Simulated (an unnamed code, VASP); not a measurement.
## One calculation of Cs, two programs

File INCAR:

```
PREC = Accurate
ENCUT = 520
EDIFF = 1E-6
ISMEAR = -1
SIGMA = 0.1
LREAL = False
LASPH = True
NELM = 80
ALGO = Normal
ISIF = 2
LWAVE = False
LCHARG = False
GGA = CA
NBANDS = 10
```

KPOINTS

```
regular mesh
0
Gamma
  8 8 8
```

File POSCAR:

```
Cs
1.0
   -2.8840810378      2.8840810378      2.8840810378
    2.8840810378     -2.8840810378      2.8840810378
    2.8840810378      2.8840810378     -2.8840810378
Cs
1
Direct
    0.0000000000      0.0000000000      0.0000000000
```

Input for the unnamed code:

```yaml
crystal:
  lattice:
    - [-2.8840810378, 2.8840810378, 2.8840810378]
    - [2.8840810378, -2.8840810378, 2.8840810378]
    - [2.8840810378, 2.8840810378, -2.8840810378]
  atoms:
    - { symbol: Cs, position: [0.0, 0.0, 0.0] }
hamiltonian:
  xc: lda
  pseudopotentials:
    kind: paw
    paw:
      Cs: "pseudopotentials/Cs.paw"
basis:
  ecutwfc: 600
  fft_grid_basis: typed
kpoints:
  mp_grid: { grid: [8, 8, 8], shift: [0, 0, 0] }
magnetization:
  spin_polarized: false
scf:
  occupations: { method: fermi_dirac, width: 0.1 }
  lower_state_search: "off"
output:
  stress: true
  write_density: true
  write_potential: true
  elf: true
  volumetric_format: npy
```

Alike in both runs: task single point; functional LDA; k mesh 8 × 8 × 8; occupations fermi-dirac, width 0.1 eV; no spin polarisation.

|  | VASP | unnamed code |
| --- | --- | --- |
| version | VASP 6.6.1 | unnamed code |
| potentials or method | VASP PAW LDA potentials, release 64 (Cs_sv), cutoff 520 eV | plane waves (600 eV) with PAW, scalar-relativistic |
| valence electrons in the cell | 9 | 9 |

```csv
,VASP,unnamed code,unnamed code less VASP
pressure (GPa),0.0,0.0,+0.01
```

LDA's correlation is that of Perdew and Zunger in VASP and of Perdew and Wang (1992) in the unnamed code.

Neither program's run includes spin-orbit coupling.

Run times:

- unnamed code: 1.5 s of wall time on 2 threads of an Arm Neoverse V2, started by `dft run input.yaml --threads 2 --pin off --max-ram 5120MiB --backend cpu --events-out ev --progress --plain --runs-dir out`.

Each time is that of a single run on a shared host, so it is rough. A run may also have computed things that aren't shown. The unnamed code was a development build.
